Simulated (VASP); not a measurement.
Here is a VASP 6.6.1 calculation.

File INCAR:

```
SYSTEM = Al32Cu
PREC = Accurate
ENCUT = 520
EDIFF = 1E-6
ISMEAR = 0
SIGMA = 0.15
LREAL = Auto
LASPH = .TRUE.
NELM = 80
ALGO = Normal
ISIF = 2
LWAVE = .FALSE.
LCHARG = .TRUE.
GGA = PE
IVDW = 12
LELF = .TRUE.
LVHAR = .TRUE.
NBANDS = 76
```

File KPOINTS:

```
regular mesh
0
G
  3 3 3
  0 0 0
```

The input POSCAR:

```
Al32Cu
1.0
    8.1000000000      0.0000000000      0.0000000000
    0.0000000000      8.1000000000      0.0000000000
    0.0000000000      0.0000000000      8.1000000000
Al Cu
32 1
Direct
    0.5001454321     -0.0000866667      0.0082639506
    0.7514690123      0.2486316049      0.0011029630
    0.7525297531     -0.0000169136      0.2498949383
    0.0000806173     -0.0000179012      0.0022458025
    0.2487413580      0.2485328395      0.0012027160
    0.5000459259      0.4999969136      0.0376585185
    0.7515154321      0.7513088889      0.0011501235
    0.2477108642     -0.0000177778      0.2498919753
    0.5001443210      0.2415513580      0.2496887654
    0.7585246914      0.4999516049      0.2496888889
    0.5001438272     -0.0000864198      0.4914382716
    0.7513264198      0.2487740741      0.4986179012
    0.7585233333     -0.0000864198      0.7498041975
    0.0002290123      0.4999511111      0.0082644444
    0.2486966667      0.7514058025      0.0012475309
    0.0000786420      0.2475529630      0.2498939506
    0.2416953086      0.4999511111      0.2496879012
    0.5001446914      0.7583832099      0.2496885185
    0.0000775309     -0.0000166667      0.4974280247
    0.2488788889      0.2486693827      0.4985133333
    0.5000422222      0.4999982716      0.4612119753
    0.7513751852      0.7511677778      0.4985692593
    0.2416965432     -0.0000865432      0.7498027160
    0.5000437037      0.2116085185      0.7499418519
    0.7886358025      0.4999980247      0.7499433333
    0.0000795062      0.7523738272      0.2498928395
    0.0002280247      0.4999516049      0.4914377778
    0.2488311111      0.7512714815      0.4984661728
    0.0002281481      0.2415520988      0.7498038272
    0.2121904938      0.4999971605      0.7499396296
    0.5000445679      0.7880508642      0.7499407407
    0.0002282716      0.7583824691      0.7498033333
    0.5004976543      0.4997909877      0.7493192593
```

Potentials or basis: VASP PAW PBE potentials, release 64 (Al, Cu).

Command:

```console
$ cat potpaw_PBE.64/Al/POTCAR potpaw_PBE.64/Cu/POTCAR > POTCAR
$ mpirun -np 1 vasp_std > vasp.out
```

Problem. Predict the band gap on the k mesh.

Solution. Zero (an odd number of electrons rules out a gap without spin polarisation).

Problem. What does it give for the pressure?

Solution. -0.5 GPa.

Problem. What does it give for the dispersion energy per atom?

Solution. -0.347 eV.

Problem. What does it give for the largest force?

Solution. 0.008 eV/Å.

Forces in eV/Å, atoms in the order of the input:
```
Al   0.003 -0.002  0.000
Al   0.000  0.000  0.003
Al   0.005  0.000  0.001
Al   0.000  0.000  0.005
Al  -0.002  0.000  0.002
Al  -0.001  0.000  0.008
Al   0.000  0.001  0.002
Al  -0.005  0.000  0.000
Al   0.000 -0.002 -0.002
Al   0.002  0.000 -0.002
Al   0.002 -0.001 -0.003
Al   0.000 -0.001 -0.001
Al   0.003 -0.001 -0.002
Al   0.004  0.000  0.000
Al  -0.001  0.001  0.001
Al   0.000 -0.006  0.000
Al  -0.001  0.000 -0.003
Al   0.000  0.002 -0.002
Al   0.000  0.000 -0.005
Al  -0.002 -0.001  0.000
Al  -0.001  0.000 -0.003
Al   0.000  0.002  0.000
Al  -0.001 -0.001 -0.003
Al  -0.001 -0.004  0.001
Al   0.001  0.000  0.001
Al   0.000  0.005  0.000
Al   0.003  0.000 -0.002
Al  -0.002  0.002  0.001
Al   0.002 -0.003 -0.001
Al  -0.007  0.000  0.000
Al  -0.001  0.008  0.001
Al   0.002  0.001 -0.001
Cu  -0.002  0.001  0.002
```

The PBE+D3(BJ) single point behind this (33 atoms in its input) took 24 min (wall time) on one MPI rank of Intel Xeon Platinum 8175M (Skylake/Cascade Lake). The host was shared, so the time is rough.
